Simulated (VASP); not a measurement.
Input of a VASP 6.6.1 run:

Contents of INCAR:

```
ALGO     = Normal         # electronic algorithm
EDIFF    = 1E-6           # SCF threshold, eV
ENCUT    = 600            # plane-wave cutoff, eV
GGA      = PE             # functional
GGA_COMPAT= False        
ISIF     = 2              # what is computed and relaxed
ISMEAR   = 0              # smearing method
LASPH    = True           # aspherical terms in the spheres
LCHARG   = True           # write CHGCAR
LELF     = True           # ELF
LREAL    = False          # projectors in reciprocal space
LVHAR    = True         
LWAVE    = False          # write WAVECAR
NBANDS   = 15             # bands
NELM     = 120            # most SCF steps
PREC     = Accurate       # precision mode
SIGMA    = 0.1            # smearing width, eV
```

File KPOINTS:

```
k-points
0
Gamma
  12 12 12
```

POSCAR

```
ZrC
1.0
    0.0000000000      2.3650000000      2.3650000000
    2.3650000000      0.0000000000      2.3650000000
    2.3650000000      2.3650000000      0.0000000000
Zr C
1 1
Direct
    0.5000000000      0.5000000000      0.5000000000
    0.0000000000      0.0000000000      0.0000000000
```

Potentials or basis: VASP PAW PBE potentials, release 64 (Zr_sv, C).

Command:

```console
$ cat potpaw_PBE.64/Zr_sv/POTCAR potpaw_PBE.64/C/POTCAR > POTCAR
$ mpirun -np 1 vasp_std > vasp.out
```

Task: Predict the pressure.

Result: -2.7 GPa.

Task: Predict the band gap on the k mesh.

Result: Zero (bands 8 and 9 overlap by 1.30 eV).

Run time: the PBE single point behind this (2 atoms in its input) needed 30 s on one MPI rank of Intel Xeon (Emerald Rapids). The host was shared with other jobs.
